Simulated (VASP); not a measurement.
Here is a VASP 6.6.1 calculation.

The input INCAR:

```
SYSTEM = Ti7InO15
PREC     = Accurate       ! precision mode
ENCUT    = 520            ! plane-wave cutoff, eV
EDIFF    = 1E-6           ! SCF threshold, eV
ISMEAR   = -1             ! smearing method
SIGMA    = 0.01           ! smearing width, eV
LREAL    = .False.        ! projectors in reciprocal space
LASPH    = .True.         ! aspherical terms in the spheres
NELM     = 200            ! most SCF steps
ALGO     = Normal         ! electronic algorithm
ISIF     = 2              ! what is computed and relaxed
LWAVE    = .False.        ! write WAVECAR
LCHARG   = .True.         ! write CHGCAR
ISPIN    = 2              ! spin polarisation
MAGMOM   = 0.01 0.07 0 0.02 0 0 0.01 0.09 0.05 0.04 0 0 0.01 0.04 0.05 0 0 0 0 0 0.01 0 0 ! initial moments
LORBIT   = 11             ! projections on sites
NUPDOWN  = 1.0            ! fixed moment
LMAXMIX  = 4              ! l up to which the mixer works
GGA      = PE             ! functional
LELF     = .True.         ! ELF
LVHAR    = .True.       
NBANDS   = 114            ! bands
GGA_COMPAT= .False.
```

KPOINTS

```
Automatic mesh
0
Gamma
  1 1 1
  0 0 0
```

The input POSCAR:

```
Ti7InO15
1.0
    4.6435389800      4.6435389800      0.0000000000
   -4.6435389800      4.6435389800      0.0000000000
    0.0000000000      0.0000000000      5.9273749100
Ti In O
7 1 15
Direct
    0.0001091282      0.4934122992     -0.0333915397
    0.4994417824      0.0420364744     -0.0173141000
   -0.0007034383     -0.0113442833      0.2141665396
   -0.0000825798      0.4953529225      0.4636024477
    0.4992314724     -0.0091218987      0.4789563732
   -0.0006598411     -0.0040421728      0.7180243535
    0.4999920359      0.4592855854      0.7077254443
    0.4999742516      0.5827808957      0.2088242011
    0.1921745918      0.5028658468      0.2529912502
    0.7015528217     -0.0173605488      0.2695049841
    0.0000403778      0.1990373398      0.0279946590
   -0.0002758166      0.7916295006      0.0082015066
    0.4995361360      0.3160334027     -0.0046226947
    0.2979380129     -0.0177196382      0.2686706909
    0.8075792555      0.5026298114      0.2531986459
    0.2085717310      0.4929415916      0.7672894814
    0.7033414207      0.0051117921      0.7821410202
   -0.0001701442      0.1996140140      0.5172820661
    0.5000455593      0.7079023622      0.5549244512
   -0.0003121494      0.7903142247      0.5226689892
    0.4996157428      0.2844061069      0.4856819469
    0.2963959794      0.0048081899      0.7813057781
    0.7911397736      0.4926737753      0.7677993103
```

Potentials or basis: VASP PAW PBE potentials, release 64 (Ti_sv, In_d, O).

The run is started by

```console
$ cat potpaw_PBE.64/Ti_sv/POTCAR potpaw_PBE.64/In_d/POTCAR potpaw_PBE.64/O/POTCAR > POTCAR
$ mpirun -np 1 vasp_gam > vasp.out
```

Estimate the pressure.

9.3 GPa.

What does it give for the largest force?

0.148 eV/Å.

Forces on the atoms (eV/Å):
```
Ti   0.004 -0.008  0.078
Ti   0.058 -0.051  0.106
Ti   0.007  0.006  0.137
Ti   0.005 -0.001  0.148
Ti   0.005  0.002  0.080
Ti  -0.004  0.020  0.116
Ti  -0.039  0.034  0.101
In  -0.011  0.010 -0.018
O    0.037  0.039 -0.067
O    0.027  0.008 -0.042
O   -0.040  0.035 -0.057
O    0.033 -0.037 -0.062
O   -0.050  0.049  0.010
O   -0.018 -0.031 -0.035
O   -0.039 -0.038 -0.070
O    0.032  0.038 -0.044
O    0.035  0.015 -0.048
O   -0.029  0.028 -0.057
O   -0.014  0.012 -0.010
O    0.037 -0.040 -0.075
O    0.023 -0.021 -0.096
O   -0.025 -0.044 -0.045
O   -0.035 -0.028 -0.048
```

Caveat: the k points lie up to 1.06 Å⁻¹ apart, too coarse for converged energies, forces and pressures; the total moment is fixed, so each spin has its own Fermi level and the state may be an excited one.

Time and hardware: the PBE single point behind this (23 atoms in its input) took 2.4 min of wall time on one MPI rank of Intel Xeon 8481C. The host was shared with other jobs.
